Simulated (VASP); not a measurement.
# GaN (P6_3mc) in VASP: notebook

Aim: see how the results for GaN move with the level of theory and the settings. Levels: BLYP+D4, r2SCAN, r2SCAN+D3(BJ), PBE exchange alone. Tasks: single point.

Program: VASP 6.6.1. These are calculated values, not measurements. Logs are shortened: lines on timing, memory, paths and dates and some standing lists are left out, and cuts for length are marked.

**1. The cell of the first run**

Symmetry: P6_3mc, No. 186, hexagonal system. The conventional cell has a = 3.182 Å, b = 3.182 Å, c = 5.194 Å, α = 90.00°, β = 90.00°, γ = 120.00°. Ga (site symmetry 3m) has 4 N at 1.95 Å within 2.6 Å. N (site symmetry 3m) has 4 Ga at 1.95 Å within 2.6 Å.

**2. Single point, BLYP+D4**

INCAR reads:

```
SYSTEM = GaN
AGGAC = 1.0
AGGAX = 1.0
ALDAC = 0.0
ALDAX = 1.0
ALGO = Normal
EDIFF = 1E-6
ENCUT = 1330
GGA = B5
GGA_COMPAT = .False.
ISIF = 2
ISMEAR = -1
IVDW = 13
LASPH = .True.
LCHARG = .False.
LREAL = .False.
LWAVE = .False.
NBANDS = 26
NELM = 120
PREC = Accurate
SIGMA = 0.05
VDW_A1 = 0.44488865
VDW_A2 = 4.0933009
VDW_S6 = 1.0
VDW_S8 = 2.34076671
```

KPOINTS reads:

```
k-points
0
Gamma
  10 10 5
  0 0 0
```

POSCAR reads:

```
GaN
1.0
    3.1815870669      0.0000000000      0.0000000000
   -1.5907935334      2.7553352243      0.0000000000
    0.0000000000      0.0000000000      5.1940421719
Ga N
2 2
Direct
    0.6666666667      0.3333333333      0.4994547767
    0.3333333333      0.6666666667     -0.0005452233
    0.6666666667      0.3333333333      0.8755452233
    0.3333333333      0.6666666667      0.3755452233
```

Potentials or basis: VASP PAW PBE potentials, release 64 (Ga_d, N_h).

Command:

```
cat potpaw_PBE.64/Ga_d/POTCAR potpaw_PBE.64/N_h/POTCAR > POTCAR
mpirun -np 1 vasp_std > vasp.out
```

OUTCAR:

```text
SYSTEM = GaN
   EDIFF = 1E-6
   ENCUT = 1330
   GGA = B5
   ISIF = 2
   ISMEAR = -1
   IVDW = 13
   LASPH = .True.
   LREAL = .False.
   NELM = 120
   PREC = Accurate

 ion  position               nearest neighbor table
   1  0.667  0.333  0.499-   4 1.95   4 1.95   4 1.95   3 1.95
   2  0.333  0.667  0.999-   3 1.95   3 1.95   3 1.95   4 1.95
   3  0.667  0.333  0.876-   2 1.95   2 1.95   2 1.95   1 1.95
   4  0.333  0.667  0.376-   1 1.95   1 1.95   1 1.95   2 1.95

  LATTYP: Found a hexagonal cell.
 ALAT       =     3.1815870669
 C/A-ratio  =     1.6325318348

  Lattice vectors:

 A1 = (   3.1815870669,   0.0000000000,   0.0000000000)
 A2 = (  -1.5907935334,   2.7553352243,   0.0000000000)
 A3 = (   0.0000000000,   0.0000000000,   5.1940421719)

Analysis of symmetry for initial positions (statically):
=====================================================================
 Subroutine PRICEL returns:
 Original cell was already a primitive cell.

 Routine SETGRP: Setting up the symmetry group for a
 hexagonal supercell.

 Subroutine GETGRP returns: Found 12 space group operations
 (whereof  6 operations were pure point group operations)
 out of a pool of 24 trial point group operations.

The static configuration has the point symmetry C_3v.
 The point group associated with its full space group is C_6v.

Analysis of symmetry for dynamics (positions and initial velocities):
=====================================================================
 Subroutine PRICEL returns:
 Original cell was already a primitive cell.

 Routine SETGRP: Setting up the symmetry group for a
 hexagonal supercell.

 Subroutine GETGRP returns: Found 12 space group operations
 (whereof  6 operations were pure point group operations)
 out of a pool of 24 trial point group operations.

The dynamic configuration has the point symmetry C_3v.
 The point group associated with its full space group is C_6v.

 Subroutine INISYM returns: Found 12 space group operations
 (whereof  6 operations are pure point group operations),
 and found     1 'primitive' translations

----------------------------------------------------------------------------------------

                                     Primitive cell

  volume of cell :      45.5327

  direct lattice vectors                    reciprocal lattice vectors
     3.181587067  0.000000000  0.000000000     0.314308544  0.181466123  0.000000000
    -1.590793533  2.755335224  0.000000000     0.000000000  0.362932245  0.000000000
     0.000000000  0.000000000  5.194042172     0.000000000  0.000000000  0.192528279

  length of vectors
     3.181587067  3.181587067  5.194042172     0.362932245  0.362932245  0.192528279

  position of ions in fractional coordinates (direct lattice)
     0.666666667  0.333333333  0.499454777
     0.333333333  0.666666667  0.999454777
     0.666666667  0.333333333  0.875545223
     0.333333333  0.666666667  0.375545223

  ion indices of the primitive-cell ions
   primitive index   ion index
                 1           1
                 2           2
                 3           3
                 4           4

----------------------------------------------------------------------------------------

 KPOINTS: k-points

Automatic generation of k-mesh.
 Grid dimensions read from file:
 generate k-points for:   10   10    5

 Generating k-lattice:

  Cartesian coordinates                     Fractional coordinates (reciprocal lattice)
     0.031430854  0.018146612  0.000000000     0.100000000  0.000000000  0.000000000
     0.000000000  0.036293225  0.000000000     0.000000000  0.100000000  0.000000000
     0.000000000  0.000000000  0.038505656     0.000000000  0.000000000  0.200000000

  Length of vectors
     0.036293225  0.036293225  0.038505656

  Shift w.r.t. Gamma in fractional coordinates (k-lattice)
     0.000000000  0.000000000  0.000000000

 Subroutine IBZKPT returns following result:
 ===========================================

 Found     42 irreducible k-points:

 Following reciprocal coordinates:
            Coordinates               Weight
  0.000000  0.000000  0.000000      1.000000
  0.100000  0.000000  0.000000      6.000000
  0.200000  0.000000  0.000000      6.000000
  0.300000  0.000000  0.000000      6.000000
  0.400000 -0.000000  0.000000      6.000000
  0.500000  0.000000  0.000000      3.000000
[... 16 lines left out ...]
  0.300000  0.100000  0.200000     24.000000
  0.400000  0.100000  0.200000     24.000000
 [... further k-points ...]
   k-points           NKPTS =     42   k-points in BZ     NKDIM =     42   number of bands    NBANDS=     26
   number of dos      NEDOS =    301   number of ions     NIONS =      4
   total plane-waves  NPLWV = 102400
   dimension x,y,z NGX =    40 NGY =   40 NGZ =   64
   dimension x,y,z NGXF=    80 NGYF=   80 NGZF=  128
   ions per type =               2   2
   NGX,Y,Z   is equivalent  to a cutoff of  20.90, 20.90, 20.48 a.u.
   NGXF,Y,Z  is equivalent  to a cutoff of  41.80, 41.80, 40.97 a.u.
 SYSTEM =  GaN
   PREC   = accura    normal or accurate (medium, high low for compatibility)
   ISTART =      0    job   : 0-new  1-cont  2-samecut
   ICHARG =      2    charge: 1-file 2-atom 10-const
   ISPIN  =      1    spin polarized calculation?
   LNONCOLLINEAR =      F non collinear calculations
   LSORBIT =      F    spin-orbit coupling
   LASPH  =      T    aspherical Exc in radial PAW
   ENCUT  = 1330.0 eV  97.75 Ry    9.89 a.u.   9.46  9.46 15.44*2*pi/ulx,y,z
   NELM   =    120;   NELMIN=  2; NELMDL= -5     # of ELM steps
   EDIFF  = 0.1E-05   stopping-criterion for ELM
   LREAL  =      F    real-space projection
   EDIFFG = 0.1E-04   stopping-criterion for IOM
   NSW    =      0    number of steps for IOM
   IBRION =     -1    ionic relax: 0-MD 1-quasi-New 2-CG
   NFREE  =      0    steps in history (QN), initial steepest desc. (CG)
   ISIF   =      2    stress and relaxation
   ISYM   =      2    0-nonsym 1-usesym 2-fastsym
   POTIM  = 0.5000    time-step for ionic-motion
   TEBEG  =    0.0;   TEEND  =   0.0 temperature during run
   PSTRESS=    0.0 pullay stress
   NELECT =      36.0000    total number of electrons
   NUPDOWN=      -1.0000    fix difference up-down
   EMIN   =  10.00;   EMAX   =-10.00  energy-range for DOS
   EFERMI =   0.00;   METHOD = LEGACY
   ISMEAR =    -1;   SIGMA  =   0.05  broadening in eV -4-tet -1-fermi 0-gaus
   EFERMI_NEDOS =   21; number of points for ismear=-14 and -15
   IALGO  =     38    algorithm
   IMIX   =      4    mixing-type and parameters
     AMIX     =   0.40;   BMIX     =  1.00
     AMIX_MAG =   1.60;   BMIX_MAG =  1.00
  volume/ion in A,a.u.               =      11.38        76.82
  Fermi-wavevector in a.u.,A,eV,Ry     =   1.513797  2.860662 31.178874  2.291583
  Thomas-Fermi vector in A             =   2.623540
   LORBIT       =      0    0 simple, 1 ext, 2 COOP (PROOUT), +10 PAW based schemes
   GGA     = B5    functional components
   LHFCALC =     F    Hartree Fock is set to
   AEXX    =    0.0000 exact exchange contribution
   IVDW    =    13    specifies the selected vdW correction
   LEPSILON=     F    determine dielectric tensor
   LRPA    =     F    only Hartree local field effects (RPA)
 non-spin polarized calculation
  energy-cutoff  :     1330.00
  volume of cell :       45.53
 maximum number of plane-waves:      5053
 NGX is ok and might be reduce to    40

 number of electron      36.0000001 magnetization

 Free energy of the ion-electron system (eV)
  ---------------------------------------------------
  ext. energy  EPLUGINS =         0.00000000
  ---------------------------------------------------
  free energy    TOTEN  =       -21.94543781 eV

  energy without entropy =      -21.94543781  energy(sigma->0) =      -21.94543781

 E-fermi :   7.0101     XC(G=0): -11.1386

 val. band max:        6.0611971447   @ k =   0.0000   0.0000   0.0000
 cond. band min:       8.0713610299   @ k =   0.0000   0.0000   0.0000
 fundamental gap:      2.0101638852
 Fermi energy:         7.0101094623

 k-point     1 :       0.0000    0.0000    0.0000
  band No.  band energies     occupation
      1      -9.8653      2.00000
      2      -9.0169      2.00000
      3      -7.4914      2.00000
      4      -7.4748      2.00000
      5      -7.4748      2.00000
      6      -7.4135      2.00000
[... 18 lines left out ...]
     25      17.7992      0.00000
     26      17.7992      0.00000

 k-point     2 :       0.1000    0.0000    0.0000
  band No.  band energies     occupation
      1      -9.7700      2.00000
      2      -8.9935      2.00000
      3      -7.4809      2.00000
      4      -7.4606      2.00000
      5      -7.4409      2.00000
      6      -7.4019      2.00000
[... 18 lines left out ...]
     25      17.3807      0.00000
     26      18.0114      0.00000

 k-point     3 :       0.2000    0.0000    0.0000
  band No.  band energies     occupation
      1      -9.5262      2.00000
      2      -8.9417      2.00000
      3      -7.4494      2.00000
      4      -7.4293      2.00000
      5      -7.3753      2.00000
      6      -7.3429      2.00000
[... 18 lines left out ...]
     25      17.5880      0.00000
     26      18.4898      0.00000

 k-point     4 :       0.3000    0.0000    0.0000
  band No.  band energies     occupation
      1      -9.2542      2.00000
      2      -8.8957      2.00000
      3      -7.4256      2.00000
      4      -7.4065      2.00000
      5      -7.3298      2.00000
      6      -7.2810      2.00000
[... 18 lines left out ...]
     25      17.7567      0.00000
     26      19.1287      0.00000
[... 496 lines left out ...]
      1      -9.2716      2.00000
      2      -8.9217      2.00000
      3      -7.4227      2.00000
      4      -7.4110      2.00000
      5      -7.3592      2.00000
      6      -7.3307      2.00000
[... 18 lines left out ...]
     25      17.2595      0.00000
     26      18.6697      0.00000

 k-point    23 :       0.3000    0.1000    0.2000
  band No.  band energies     occupation
      1      -9.0787      2.00000
      2      -8.8810      2.00000
      3      -7.4156      2.00000
      4      -7.3980      2.00000
      5      -7.3314      2.00000
      6      -7.2748      2.00000
[... 18 lines left out ...]
     25      17.5866      0.00000
     26      19.1007      0.00000

 k-point    24 :       0.4000    0.1000    0.2000
  band No.  band energies     occupation
      1      -8.9852      2.00000
      2      -8.8645      2.00000
      3      -7.4231      2.00000
      4      -7.3912      2.00000
      5      -7.3213      2.00000
      6      -7.2644      2.00000
[... 18 lines left out ...]
     25      18.1106      0.00000
     26      19.4292      0.00000

 [... further k-points ...]

------------------------ aborting loop because EDIFF is reached ----------------------------------------

  DFT-D4 for vdW energy calculation

  Edisp (eV):   -3.06795

  FORCE on cell =-STRESS in cart. coord.  units (eV):
  Direction    XX          YY          ZZ          XY          YZ          ZX
  --------------------------------------------------------------------------------------
  -------------------------------------------------------------------------------------
  Total       0.45808     0.45808     0.45055     0.00000     0.00000     0.00000
  in kB      16.11868    16.11868    15.85365     0.00000     0.00000     0.00000
  external pressure =       16.03 kB  Pullay stress =        0.00 kB

 VOLUME and BASIS-vectors are now :
 -----------------------------------------------------------------------------
  energy-cutoff  :     1330.00
  volume of cell :       45.53
      direct lattice vectors                 reciprocal lattice vectors
     3.181587067  0.000000000  0.000000000     0.314308544  0.181466123  0.000000000
    -1.590793533  2.755335224  0.000000000     0.000000000  0.362932245  0.000000000
     0.000000000  0.000000000  5.194042172     0.000000000  0.000000000  0.192528279

 POSITION                                       TOTAL-FORCE (eV/Angst)
 -----------------------------------------------------------------------------------
      1.59079      0.91845      2.59419        -0.000000      0.000000      0.003437
     -0.00000      1.83689      5.19121        -0.000000      0.000000      0.003437
      1.59079      0.91845      4.54762        -0.000000     -0.000000     -0.003437
     -0.00000      1.83689      1.95060         0.000000      0.000000     -0.003437
 -----------------------------------------------------------------------------------
    total drift:                               -0.000000      0.000000      0.000146

  FREE ENERGIE OF THE ION-ELECTRON SYSTEM (eV)
  ---------------------------------------------------
  free  energy   TOTEN  =       -25.0133913982 eV

  energy  without entropy=      -25.0133913981  energy(sigma->0) =      -25.01339140
```

It took 3 min on 1 thread of AMD EPYC 7R13 (Zen 3), shared host; peak memory 0.39 GiB.

What came out:

- Free energy: -25.0134 eV
- Pressure: 1.6 GPa
- Largest force: 0.003 eV/Å
- Band gap on the k mesh: 2.01 eV
- Dispersion energy per atom: -0.767 eV

Forces in eV/Å, atoms in the order of the input:
```
Ga   0.000  0.000  0.003
Ga   0.000  0.000  0.003
N    0.000  0.000 -0.003
N    0.000  0.000 -0.003
```

Caveat: the PAW data sets were made with another functional, which shifts forces and pressure a little. Expect the measured gap to be larger: semilocal functionals such as BLYP lack the derivative discontinuity.

(Part 1 of 2 ends here.)
